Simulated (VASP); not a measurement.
# KTaO3 (Pm-3m) in VASP: relaxation of cell and atoms with PBE

Aim: the relaxation of cell and atoms of KTaO3 with PBE.

All numbers are computed with VASP 6.6.1; they aren't measurements. Logs are shortened: lines on timing, memory, paths and dates and some standing lists are left out, and cuts for length are marked.

**1. The cell of the first run**

The structure is cubic, space group Pm-3m (No. 221). Conventional cell: a = 3.988 Å, b = 3.988 Å, c = 3.988 Å, α = 90.00°, β = 90.00°, γ = 90.00°. Within 3.7 Å of K (site symmetry m-3m) lie 12 O at 2.82 Å and 8 Ta at 3.45 Å. Ta (site symmetry m-3m) has 6 O at 1.99 Å within 2.6 Å. Within 2.6 Å of O (site symmetry 4/mmm) lie 2 Ta at 1.99 Å.

**2. Relaxation of cell and atoms, PBE**

The input, INCAR:

```
SYSTEM = KTaO3
ALGO = Normal ; EDIFF = 1E-7
EDIFFG = -0.03 ; ENCUT = 600
GGA = PE ; GGA_COMPAT = .False.
IBRION = 2 ; ISIF = 3
ISMEAR = -1 ; LASPH = .True.
LCHARG = .False. ; LREAL = .False.
LWAVE = .False. ; NELM = 120
NELMIN = 4 ; NSW = 80
PREC = Accurate ; SIGMA = 0.05
```

The input, KPOINTS:

```
k-points
0
Gamma
  5 5 5
  0 0 0
```

The input, POSCAR:

```
KTaO3
1.0
    3.9883000000      0.0000000000      0.0000000000
    0.0000000000      3.9883000000      0.0000000000
    0.0000000000      0.0000000000      3.9883000000
K Ta O
1 1 3
Direct
    0.5000000000      0.5000000000      0.5000000000
    0.0000000000      0.0000000000      0.0000000000
    0.5000000000      0.0000000000      0.0000000000
    0.0000000000      0.5000000000      0.0000000000
    0.0000000000      0.0000000000      0.5000000000
```

Potentials or basis: VASP PAW PBE potentials, release 64 (K_sv, Ta_pv, O).

On the command line:

```bash
$ cat potpaw_PBE.64/K_sv/POTCAR potpaw_PBE.64/Ta_pv/POTCAR potpaw_PBE.64/O/POTCAR > POTCAR
$ mpirun -np 1 vasp_std > vasp.out
```

OUTCAR:

```text
SYSTEM = KTaO3
   EDIFF = 1E-7
   EDIFFG = -0.03
   ENCUT = 600
   GGA = PE
   IBRION = 2
   ISIF = 3
   ISMEAR = -1
   LASPH = .True.
   LREAL = .False.
   NELM = 120
   NELMIN = 4
   NSW = 80
   PREC = Accurate

 ion  position               nearest neighbor table
   1  0.500  0.500  0.500-   3 2.82   4 2.82   5 2.82   3 2.82   4 2.82   3 2.82   5 2.82   3 2.82
                             4 2.82   5 2.82   4 2.82   5 2.82   2 3.45   2 3.45   2 3.45   2 3.45
   2  0.000  0.000  0.000-   3 1.99   4 1.99   5 1.99   5 1.99   4 1.99   3 1.99   1 3.45   1 3.45
                             1 3.45   1 3.45   1 3.45   1 3.45   1 3.45   1 3.45
   3  0.500  0.000  0.000-   2 1.99   2 1.99   1 2.82   1 2.82   1 2.82   1 2.82
   4  0.000  0.500  0.000-   2 1.99   2 1.99   1 2.82   1 2.82   1 2.82   1 2.82
   5  0.000  0.000  0.500-   2 1.99   2 1.99   1 2.82   1 2.82   1 2.82   1 2.82

  LATTYP: Found a simple cubic cell.
 ALAT       =     3.9883000000

  Lattice vectors:

 A1 = (   3.9883000000,   0.0000000000,   0.0000000000)
 A2 = (   0.0000000000,   3.9883000000,   0.0000000000)
 A3 = (   0.0000000000,   0.0000000000,   3.9883000000)

Analysis of symmetry for initial positions (statically):
=====================================================================
 Subroutine PRICEL returns:
 Original cell was already a primitive cell.

 Routine SETGRP: Setting up the symmetry group for a
 simple cubic supercell.

 Subroutine GETGRP returns: Found 48 space group operations
 (whereof 48 operations were pure point group operations)
 out of a pool of 48 trial point group operations.

The static configuration has the point symmetry O_h .

Analysis of symmetry for dynamics (positions and initial velocities):
=====================================================================
 Subroutine PRICEL returns:
 Original cell was already a primitive cell.

 Routine SETGRP: Setting up the symmetry group for a
 simple cubic supercell.

 Subroutine GETGRP returns: Found 48 space group operations
 (whereof 48 operations were pure point group operations)
 out of a pool of 48 trial point group operations.

The dynamic configuration has the point symmetry O_h .

 Subroutine INISYM returns: Found 48 space group operations
 (whereof 48 operations are pure point group operations),
 and found     1 'primitive' translations

----------------------------------------------------------------------------------------

                                     Primitive cell

  volume of cell :      63.4400

  direct lattice vectors                    reciprocal lattice vectors
     3.988300000  0.000000000  0.000000000     0.250733395  0.000000000  0.000000000
     0.000000000  3.988300000  0.000000000     0.000000000  0.250733395  0.000000000
     0.000000000  0.000000000  3.988300000     0.000000000  0.000000000  0.250733395

  length of vectors
     3.988300000  3.988300000  3.988300000     0.250733395  0.250733395  0.250733395

  position of ions in fractional coordinates (direct lattice)
     0.500000000  0.500000000  0.500000000
     0.000000000  0.000000000  0.000000000
     0.500000000  0.000000000  0.000000000
     0.000000000  0.500000000  0.000000000
     0.000000000  0.000000000  0.500000000

  ion indices of the primitive-cell ions
   primitive index   ion index
                 1           1
                 2           2
                 3           3
                 4           4
                 5           5

----------------------------------------------------------------------------------------

 KPOINTS: k-points

Automatic generation of k-mesh.
 Grid dimensions read from file:
 generate k-points for:    5    5    5

 Generating k-lattice:

  Cartesian coordinates                     Fractional coordinates (reciprocal lattice)
     0.050146679  0.000000000  0.000000000     0.200000000  0.000000000  0.000000000
     0.000000000  0.050146679  0.000000000     0.000000000  0.200000000  0.000000000
     0.000000000  0.000000000  0.050146679     0.000000000  0.000000000  0.200000000

  Length of vectors
     0.050146679  0.050146679  0.050146679

  Shift w.r.t. Gamma in fractional coordinates (k-lattice)
     0.000000000  0.000000000  0.000000000

 Subroutine IBZKPT returns following result:
 ===========================================

 Found     10 irreducible k-points:

 Following reciprocal coordinates:
            Coordinates               Weight
  0.000000  0.000000  0.000000      1.000000
  0.200000  0.000000  0.000000      6.000000
  0.400000  0.000000  0.000000      6.000000
  0.200000  0.200000  0.000000     12.000000
  0.400000  0.200000  0.000000     24.000000
  0.400000  0.400000  0.000000     12.000000
  0.200000  0.200000  0.200000      8.000000
  0.400000  0.200000  0.200000     24.000000
  0.400000  0.400000  0.200000     24.000000
  0.400000  0.400000  0.400000      8.000000
   k-points           NKPTS =     10   k-points in BZ     NKDIM =     10   number of bands    NBANDS=     23
   number of dos      NEDOS =    301   number of ions     NIONS =      5
   total plane-waves  NPLWV =  32768
   dimension x,y,z NGX =    32 NGY =   32 NGZ =   32
   dimension x,y,z NGXF=    64 NGYF=   64 NGZF=   64
   ions per type =               1   1   3
   NGX,Y,Z   is equivalent  to a cutoff of  13.34, 13.34, 13.34 a.u.
   NGXF,Y,Z  is equivalent  to a cutoff of  26.68, 26.68, 26.68 a.u.
 SYSTEM =  KTaO3
   PREC   = accura    normal or accurate (medium, high low for compatibility)
   ISTART =      0    job   : 0-new  1-cont  2-samecut
   ICHARG =      2    charge: 1-file 2-atom 10-const
   ISPIN  =      1    spin polarized calculation?
   LNONCOLLINEAR =      F non collinear calculations
   LSORBIT =      F    spin-orbit coupling
   LASPH  =      T    aspherical Exc in radial PAW
   ENCUT  =  600.0 eV  44.10 Ry    6.64 a.u.   7.97  7.97  7.97*2*pi/ulx,y,z
   NELM   =    120;   NELMIN=  4; NELMDL= -5     # of ELM steps
   EDIFF  = 0.1E-06   stopping-criterion for ELM
   LREAL  =      F    real-space projection
   EDIFFG = -.3E-01   stopping-criterion for IOM
   NSW    =     80    number of steps for IOM
   IBRION =      2    ionic relax: 0-MD 1-quasi-New 2-CG
   NFREE  =      1    steps in history (QN), initial steepest desc. (CG)
   ISIF   =      3    stress and relaxation
   ISYM   =      2    0-nonsym 1-usesym 2-fastsym
   POTIM  = 0.5000    time-step for ionic-motion
   TEBEG  =    0.0;   TEEND  =   0.0 temperature during run
   PSTRESS=    0.0 pullay stress
   NELECT =      38.0000    total number of electrons
   NUPDOWN=      -1.0000    fix difference up-down
   EMIN   =  10.00;   EMAX   =-10.00  energy-range for DOS
   EFERMI =   0.00;   METHOD = LEGACY
   ISMEAR =    -1;   SIGMA  =   0.05  broadening in eV -4-tet -1-fermi 0-gaus
   EFERMI_NEDOS =   21; number of points for ismear=-14 and -15
   IALGO  =     38    algorithm
   IMIX   =      4    mixing-type and parameters
     AMIX     =   0.40;   BMIX     =  1.00
     AMIX_MAG =   1.60;   BMIX_MAG =  1.00
  volume/ion in A,a.u.               =      12.69        85.62
  Fermi-wavevector in a.u.,A,eV,Ry     =   1.380008  2.607837 25.911228  1.904422
  Thomas-Fermi vector in A             =   2.504925
   LORBIT       =      0    0 simple, 1 ext, 2 COOP (PROOUT), +10 PAW based schemes
   GGA     = PE    functional components
   LHFCALC =     F    Hartree Fock is set to
   AEXX    =    0.0000 exact exchange contribution
   IVDW    =     0    specifies the selected vdW correction
   LEPSILON=     F    determine dielectric tensor
   LRPA    =     F    only Hartree local field effects (RPA)
 conjugate gradient relaxation of ions
 non-spin polarized calculation
  energy-cutoff  :      600.00
  volume of cell :       63.44
 maximum number of plane-waves:      2139
 NGX is ok and might be reduce to    32
   NGX = 15   NGY = 15   NGZ = 15

--------------------------------------- Ionic step        1  -------------------------------------------

 number of electron      37.9999990 magnetization

 Free energy of the ion-electron system (eV)
  ---------------------------------------------------
  ext. energy  EPLUGINS =         0.00000000
  ---------------------------------------------------
  free energy    TOTEN  =       -41.03329090 eV

  energy without entropy =      -41.03329090  energy(sigma->0) =      -41.03329090

------------------------ aborting loop because EDIFF is reached ----------------------------------------

  FORCE on cell =-STRESS in cart. coord.  units (eV):
  Direction    XX          YY          ZZ          XY          YZ          ZX
  --------------------------------------------------------------------------------------
  -------------------------------------------------------------------------------------
  Total        2.3394928      2.3394928      2.3394928      0.0000000      0.0000000     -0.0000000
  in kB       59.0838579     59.0838579     59.0838579      0.0000000      0.0000000     -0.0000000
  external PRESSURE =      59.0838579 kB  Pullay stress =       0.0000000 kB

 VOLUME and BASIS-vectors are now :
 -----------------------------------------------------------------------------
  energy-cutoff  :      600.00
  volume of cell :       63.44
      direct lattice vectors                 reciprocal lattice vectors
     3.988300000  0.000000000  0.000000000     0.250733395  0.000000000  0.000000000
     0.000000000  3.988300000  0.000000000     0.000000000  0.250733395  0.000000000
     0.000000000  0.000000000  3.988300000     0.000000000  0.000000000  0.250733395
[... 40 lines left out ...]
 POSITION                                       TOTAL-FORCE (eV/Angst)
 -----------------------------------------------------------------------------------
      2.03916      2.03916      2.03916         0.000000      0.000000      0.000000
      0.00000      0.00000      0.00000        -0.000000     -0.000000      0.000000
      2.03916      0.00000     -0.00000        -0.000000     -0.000000      0.000000
      0.00000      2.03916      0.00000        -0.000000     -0.000000      0.000000
      0.00000      0.00000      2.03916         0.000000      0.000000      0.000000
 -----------------------------------------------------------------------------------
    total drift:                                0.000000      0.000000     -0.000000

  FREE ENERGIE OF THE ION-ELECTRON SYSTEM (eV)
  ---------------------------------------------------
  free  energy   TOTEN  =       -41.0146368754 eV

  energy  without entropy=      -41.0146368751  energy(sigma->0) =      -41.01463688

--------------------------------------- Ionic step        3  -------------------------------------------

 number of electron      38.0000008 magnetization

 Free energy of the ion-electron system (eV)
  ---------------------------------------------------
  ext. energy  EPLUGINS =         0.00000000
  ---------------------------------------------------
  free energy    TOTEN  =       -41.06719134 eV

  energy without entropy =      -41.06719134  energy(sigma->0) =      -41.06719134

 E-fermi :   2.6166     XC(G=0): -10.7203

 val. band max:        1.4948879021   @ k =   0.4000   0.4000   0.4000
 cond. band min:       3.7085690542   @ k =   0.0000   0.0000   0.0000
 fundamental gap:      2.2136811521
 Fermi energy:         2.6165667200

 k-point     1 :       0.0000    0.0000    0.0000
  band No.  band energies     occupation
      1     -32.6610      2.00000
      2     -32.6610      2.00000
      3     -32.6610      2.00000
      4     -25.7465      2.00000
      5     -15.8429      2.00000
      6     -15.1462      2.00000
[... 15 lines left out ...]
     22       3.7086      0.00000
     23       7.9929      0.00000
[... 254 lines left out ...]
 POSITION                                       TOTAL-FORCE (eV/Angst)
 -----------------------------------------------------------------------------------
      2.01392      2.01392      2.01392         0.000000      0.000000      0.000000
      0.00000      0.00000      0.00000        -0.000000     -0.000000      0.000000
      2.01392      0.00000     -0.00000        -0.000000     -0.000000      0.000000
      0.00000      2.01392      0.00000        -0.000000     -0.000000      0.000000
      0.00000      0.00000      2.01392         0.000000      0.000000      0.000000
 -----------------------------------------------------------------------------------
    total drift:                                0.000000      0.000000     -0.000000

  FREE ENERGIE OF THE ION-ELECTRON SYSTEM (eV)
  ---------------------------------------------------
  free  energy   TOTEN  =       -41.0671913408 eV

  energy  without entropy=      -41.0671913406  energy(sigma->0) =      -41.06719134

 reached required accuracy - stopping structural energy minimisation
```

Wall time 40 s (1 thread of Intel Xeon 8481C, shared host); peak memory 0.2 GiB.

What came out:

```yaml
Free_energy: -41.0672 eV
Relaxed_volume: 13.07 Å³/atom
Relaxed_cell: a = 4.028 Å, b = 4.028 Å, c = 4.028 Å, α = 90.00°, β = 90.00°, γ = 90.00°
Space_group_after_relaxing_to_0.1_Å: Pm-3m (No. 221)
Energy_gained_by_relaxing: 6.8 meV/atom
Ionic_steps: 3
Pressure_after_relaxing: 0.0 GPa
Band_gap_on_the_k_mesh: 2.21 eV (least direct gap 2.74 eV)
```

The path:
| step | energy change (eV) | largest force (eV/Å) | pressure (GPa) | volume (Å³) |
| --- | --- | --- | --- | --- |
| 1 | 0.0000 | 0.0000 | 5.91 | 63.44 |
| 2 | 0.0187 | 0.0000 | -6.49 | 67.83 |
| 3 | -0.0339 | 0.0000 | -0.04 | 65.35 |

Final structure:
```yaml
crystal:
  lattice:
    - [4.02785, 0.00000, 0.00000]
    - [0.00000, 4.02785, 0.00000]
    - [0.00000, 0.00000, 4.02785]
  atoms:
    - { symbol: K, position: [0.50000, 0.50000, 0.50000] }
    - { symbol: Ta, position: [0.00000, 0.00000, 0.00000] }
    - { symbol: O, position: [0.50000, 0.00000, 0.00000] }
    - { symbol: O, position: [0.00000, 0.50000, 0.00000] }
    - { symbol: O, position: [0.00000, 0.00000, 0.50000] }
```

Levels at points of the mesh, in eV from the valence-band top:
| k point | band 15 | band 16 | band 17 | band 18 | band 19 | band 20 | band 21 | band 22 | band 23 |
| --- | --- | --- | --- | --- | --- | --- | --- | --- | --- |
| (0.00, 0.00, 0.00) | -0.91 | -0.91 | -0.52 | -0.52 | -0.52 | 2.21 | 2.21 | 2.21 | 6.50 |

Caveat: spin-orbit coupling is left out, which moves the levels of the heavy elements; an odd mesh through Γ misses points on the zone boundary, where band edges can lie. PBE gaps usually lie below the measured ones, often by a third to a half.
